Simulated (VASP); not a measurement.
# O (Pm-3m) in VASP: single point with LDA

Aim: the single point of O with LDA.

All numbers are computed with VASP 6.6.1; they aren't measurements. Logs are shortened: lines on timing, memory, paths and dates and some standing lists are left out, and cuts for length are marked.

### 1 The cell of the first run

Symmetry: Pm-3m, No. 221, cubic system. The conventional cell has a = 4.048 Å, b = 4.048 Å, c = 4.048 Å, α = 90.00°, β = 90.00°, γ = 90.00°. Within 3.8 Å of O (site symmetry 4/mmm) lie 8 O at 2.86 Å.

### 2 Single point, LDA

INCAR

```
ALGO     = Normal         # electronic algorithm
EDIFF    = 1E-6           # SCF threshold, eV
ENCUT    = 600            # plane-wave cutoff, eV
GGA      = CA             # functional
GGA_COMPAT= False        
ISIF     = 2              # what is computed and relaxed
ISMEAR   = 1              # smearing method
LASPH    = True           # aspherical terms in the spheres
LCHARG   = True           # write CHGCAR
LELF     = True           # ELF
LREAL    = False          # projectors in reciprocal space
LVHAR    = True         
LWAVE    = False          # write WAVECAR
NBANDS   = 16             # bands
NELM     = 120            # most SCF steps
PREC     = Accurate       # precision mode
SIGMA    = 0.05           # smearing width, eV
```

KPOINTS

```
k-points
0
Gamma
  6 6 6
```

POSCAR

```
O
1.0
    4.0483990000      0.0000000000      0.0000000000
    0.0000000000      4.0483990000      0.0000000000
    0.0000000000      0.0000000000      4.0483990000
O
3
Direct
    0.0000000000      0.5000000000      0.0000000000
    0.0000000000      0.0000000000      0.5000000000
    0.5000000000      0.0000000000      0.0000000000
```

Potentials or basis: VASP PAW LDA potentials, release 64 (O).

Launch:

```sh
cat potpaw_LDA.64/O/POTCAR > POTCAR
mpirun -np 1 vasp_std > vasp.out
```

OUTCAR:

```text
EDIFF = 1E-6
   ENCUT = 600
   GGA = CA
   ISIF = 2
   ISMEAR = 1
   LASPH = True
   LREAL = False
   NELM = 120
   PREC = Accurate

 ion  position               nearest neighbor table
   1  0.000  0.500  0.000-
   2  0.000  0.000  0.500-
   3  0.500  0.000  0.000-

  LATTYP: Found a simple cubic cell.
 ALAT       =     4.0483990000

  Lattice vectors:

 A1 = (   4.0483990000,   0.0000000000,   0.0000000000)
 A2 = (   0.0000000000,   4.0483990000,   0.0000000000)
 A3 = (   0.0000000000,   0.0000000000,   4.0483990000)

Analysis of symmetry for initial positions (statically):
=====================================================================
 Subroutine PRICEL returns:
 Original cell was already a primitive cell.

 Routine SETGRP: Setting up the symmetry group for a
 simple cubic supercell.

 Subroutine GETGRP returns: Found 48 space group operations
 (whereof 48 operations were pure point group operations)
 out of a pool of 48 trial point group operations.

The static configuration has the point symmetry O_h .

Analysis of symmetry for dynamics (positions and initial velocities):
=====================================================================
 Subroutine PRICEL returns:
 Original cell was already a primitive cell.

 Routine SETGRP: Setting up the symmetry group for a
 simple cubic supercell.

 Subroutine GETGRP returns: Found 48 space group operations
 (whereof 48 operations were pure point group operations)
 out of a pool of 48 trial point group operations.

The dynamic configuration has the point symmetry O_h .

 Subroutine INISYM returns: Found 48 space group operations
 (whereof 48 operations are pure point group operations),
 and found     1 'primitive' translations

----------------------------------------------------------------------------------------

                                     Primitive cell

  volume of cell :      66.3514

  direct lattice vectors                    reciprocal lattice vectors
     4.048399000  0.000000000  0.000000000     0.247011226  0.000000000  0.000000000
     0.000000000  4.048399000  0.000000000     0.000000000  0.247011226  0.000000000
     0.000000000  0.000000000  4.048399000     0.000000000  0.000000000  0.247011226

  length of vectors
     4.048399000  4.048399000  4.048399000     0.247011226  0.247011226  0.247011226

  position of ions in fractional coordinates (direct lattice)
     0.000000000  0.500000000  0.000000000
     0.000000000  0.000000000  0.500000000
     0.500000000  0.000000000  0.000000000

  ion indices of the primitive-cell ions
   primitive index   ion index
                 1           1
                 2           2
                 3           3

----------------------------------------------------------------------------------------

 KPOINTS: k-points

Automatic generation of k-mesh.
 Grid dimensions read from file:
 generate k-points for:    6    6    6

 Generating k-lattice:

  Cartesian coordinates                     Fractional coordinates (reciprocal lattice)
     0.041168538  0.000000000  0.000000000     0.166666667  0.000000000  0.000000000
     0.000000000  0.041168538  0.000000000     0.000000000  0.166666667  0.000000000
     0.000000000  0.000000000  0.041168538     0.000000000  0.000000000  0.166666667

  Length of vectors
     0.041168538  0.041168538  0.041168538

  Shift w.r.t. Gamma in fractional coordinates (k-lattice)
     0.000000000  0.000000000  0.000000000

 Subroutine IBZKPT returns following result:
 ===========================================

 Found     20 irreducible k-points:

 Following reciprocal coordinates:
            Coordinates               Weight
  0.000000  0.000000  0.000000      1.000000
  0.166667  0.000000  0.000000      6.000000
  0.333333  0.000000  0.000000      6.000000
  0.500000  0.000000  0.000000      3.000000
  0.166667  0.166667  0.000000     12.000000
  0.333333  0.166667  0.000000     24.000000
[... 12 lines left out ...]
  0.500000  0.500000  0.333333      6.000000
  0.500000  0.500000  0.500000      1.000000
   k-points           NKPTS =     20   k-points in BZ     NKDIM =     20   number of bands    NBANDS=     16
   number of dos      NEDOS =    301   number of ions     NIONS =      3
   total plane-waves  NPLWV =  32768
   dimension x,y,z NGX =    32 NGY =   32 NGZ =   32
   dimension x,y,z NGXF=    64 NGYF=   64 NGZF=   64
   ions per type =               3
   NGX,Y,Z   is equivalent  to a cutoff of  13.14, 13.14, 13.14 a.u.
   NGXF,Y,Z  is equivalent  to a cutoff of  26.28, 26.28, 26.28 a.u.
 SYSTEM =  unknown system
   PREC   = accura    normal or accurate (medium, high low for compatibility)
   ISTART =      0    job   : 0-new  1-cont  2-samecut
   ICHARG =      2    charge: 1-file 2-atom 10-const
   ISPIN  =      1    spin polarized calculation?
   LNONCOLLINEAR =      F non collinear calculations
   LSORBIT =      F    spin-orbit coupling
   LASPH  =      T    aspherical Exc in radial PAW
   ENCUT  =  600.0 eV  44.10 Ry    6.64 a.u.   8.09  8.09  8.09*2*pi/ulx,y,z
   NELM   =    120;   NELMIN=  2; NELMDL= -5     # of ELM steps
   EDIFF  = 0.1E-05   stopping-criterion for ELM
   LREAL  =      F    real-space projection
   EDIFFG = 0.1E-04   stopping-criterion for IOM
   NSW    =      0    number of steps for IOM
   IBRION =     -1    ionic relax: 0-MD 1-quasi-New 2-CG
   NFREE  =      0    steps in history (QN), initial steepest desc. (CG)
   ISIF   =      2    stress and relaxation
   ISYM   =      2    0-nonsym 1-usesym 2-fastsym
   POTIM  = 0.5000    time-step for ionic-motion
   TEBEG  =    0.0;   TEEND  =   0.0 temperature during run
   PSTRESS=    0.0 pullay stress
   NELECT =      18.0000    total number of electrons
   NUPDOWN=      -1.0000    fix difference up-down
   EMIN   =  10.00;   EMAX   =-10.00  energy-range for DOS
   EFERMI =   0.00;   METHOD = LEGACY
   ISMEAR =     1;   SIGMA  =   0.05  broadening in eV -4-tet -1-fermi 0-gaus
   EFERMI_NEDOS =   21; number of points for ismear=-14 and -15
   IALGO  =     38    algorithm
   IMIX   =      4    mixing-type and parameters
     AMIX     =   0.40;   BMIX     =  1.00
     AMIX_MAG =   1.60;   BMIX_MAG =  1.00
  volume/ion in A,a.u.               =      22.12       149.25
  Fermi-wavevector in a.u.,A,eV,Ry     =   1.059780  2.002694 15.281159  1.123133
  Thomas-Fermi vector in A             =   2.195138
   LORBIT       =      0    0 simple, 1 ext, 2 COOP (PROOUT), +10 PAW based schemes
   GGA     = CA    functional components
   LHFCALC =     F    Hartree Fock is set to
   AEXX    =    0.0000 exact exchange contribution
   IVDW    =     0    specifies the selected vdW correction
   LEPSILON=     F    determine dielectric tensor
   LRPA    =     F    only Hartree local field effects (RPA)
 non-spin polarized calculation
 Methfessel and Paxton  Order N= 1 SIGMA  =   0.05
  energy-cutoff  :      600.00
  volume of cell :       66.35
 maximum number of plane-waves:      2272
   NGX = 17   NGY = 17   NGZ = 17

 number of electron      18.0000014 magnetization

 Free energy of the ion-electron system (eV)
  ---------------------------------------------------
  ext. energy  EPLUGINS =         0.00000000
  ---------------------------------------------------
  free energy    TOTEN  =        -4.48252533 eV

  energy without entropy =       -4.47980087  energy(sigma->0) =       -4.48161718

 E-fermi :  -5.8970     XC(G=0):  -7.5869

 val. band max:       -5.9156585667   @ k =   0.3333   0.3333   0.0000
 cond. band min:      -5.8919964955   @ k =   0.1667   0.1667   0.0000
 fundamental gap:      0.0236620712
 Fermi energy:        -5.8970113958

 k-point     1 :       0.0000    0.0000    0.0000
  band No.  band energies     occupation
      1     -21.5927      2.00000
      2     -20.6371      2.00000
      3     -20.6371      2.00000
      4      -7.3546      2.00000
      5      -7.3546      2.00000
      6      -7.3546      2.00000
[... 8 lines left out ...]
     15       9.9244      0.00000
     16       9.9244      0.00000

 k-point     2 :       0.1667    0.0000    0.0000
  band No.  band energies     occupation
      1     -21.5383      2.00000
      2     -20.6958      2.00000
      3     -20.6343      2.00000
      4      -7.2835      2.00000
      5      -7.2835      2.00000
      6      -7.2803      2.00000
[... 8 lines left out ...]
     15       9.1670      0.00000
     16      10.2134      0.00000

 k-point     3 :       0.3333    0.0000    0.0000
  band No.  band energies     occupation
      1     -21.3965      2.00000
      2     -20.8463      2.00000
      3     -20.6287      2.00000
      4      -7.1072      2.00000
      5      -7.1072      2.00000
      6      -7.0512      2.00000
[... 8 lines left out ...]
     15       9.1804      0.00000
     16      10.8721      0.00000

 k-point     4 :       0.5000    0.0000    0.0000
  band No.  band energies     occupation
      1     -21.2809      2.00000
      2     -20.9662      2.00000
      3     -20.6260      2.00000
      4      -6.9852      2.00000
      5      -6.9852      2.00000
      6      -6.7415      2.00000
[... 8 lines left out ...]
     15       9.4910      0.00000
     16      11.2613      0.00000
[... 248 lines left out ...]
 k-point    18 :       0.5000    0.3333    0.3333
  band No.  band energies     occupation
      1     -21.0206      2.00000
      2     -20.9379      2.00000
      3     -20.8557      2.00000
      4      -7.9590      2.00000
      5      -7.2268      2.00000
      6      -7.1421      2.00000
[... 8 lines left out ...]
     15       8.7244      0.00000
     16       9.3597      0.00000

 k-point    19 :       0.5000    0.5000    0.3333
  band No.  band energies     occupation
      1     -20.9347      2.00000
      2     -20.9332      2.00000
      3     -20.9332      2.00000
      4      -8.0844      2.00000
      5      -7.3141      2.00000
      6      -7.1701      2.00000
[... 8 lines left out ...]
     15       8.5150      0.00000
     16       9.5305      0.00000

 k-point    20 :       0.5000    0.5000    0.5000
  band No.  band energies     occupation
      1     -20.9286      2.00000
      2     -20.9286      2.00000
      3     -20.9286      2.00000
      4      -8.2303      2.00000
      5      -7.2991      2.00000
      6      -7.2991      2.00000
[... 8 lines left out ...]
     15       9.1995      0.00000
     16       9.1995      0.00000

------------------------ aborting loop because EDIFF is reached ----------------------------------------

  FORCE on cell =-STRESS in cart. coord.  units (eV):
  Direction    XX          YY          ZZ          XY          YZ          ZX
  --------------------------------------------------------------------------------------
  -------------------------------------------------------------------------------------
  Total       -6.4745640     -6.4745640     -6.4745640     -0.0000000     -0.0000000      0.0000000
  in kB     -156.3403868   -156.3403868   -156.3403868     -0.0000000     -0.0000000      0.0000000
  external PRESSURE =    -156.3403868 kB  Pullay stress =       0.0000000 kB

 VOLUME and BASIS-vectors are now :
 -----------------------------------------------------------------------------
  energy-cutoff  :      600.00
  volume of cell :       66.35
      direct lattice vectors                 reciprocal lattice vectors
     4.048399000  0.000000000  0.000000000     0.247011226  0.000000000  0.000000000
     0.000000000  4.048399000  0.000000000     0.000000000  0.247011226  0.000000000
     0.000000000  0.000000000  4.048399000     0.000000000  0.000000000  0.247011226

 POSITION                                       TOTAL-FORCE (eV/Angst)
 -----------------------------------------------------------------------------------
      0.00000      2.02420      0.00000         0.000000      0.000000      0.000000
      0.00000      0.00000      2.02420         0.000000      0.000000      0.000000
      2.02420      0.00000      0.00000         0.000000      0.000000      0.000000
 -----------------------------------------------------------------------------------
    total drift:                                0.000000      0.000000     -0.000000

  FREE ENERGIE OF THE ION-ELECTRON SYSTEM (eV)
  ---------------------------------------------------
  free  energy   TOTEN  =        -4.4825253318 eV

  energy  without entropy=       -4.4798008725  energy(sigma->0) =       -4.48161718
```

It took 22 s on 1 thread of Intel Xeon 8259CL, shared host; peak memory 0.15 GiB.

What came out:

| Quantity | Value |
| --- | --- |
| Free energy | -4.4825 eV |
| Pressure | -15.6 GPa |
| Band gap on the k mesh | zero (band 9 reaches -5.59 eV, above the bottom of band 10 at -6.27 eV) |
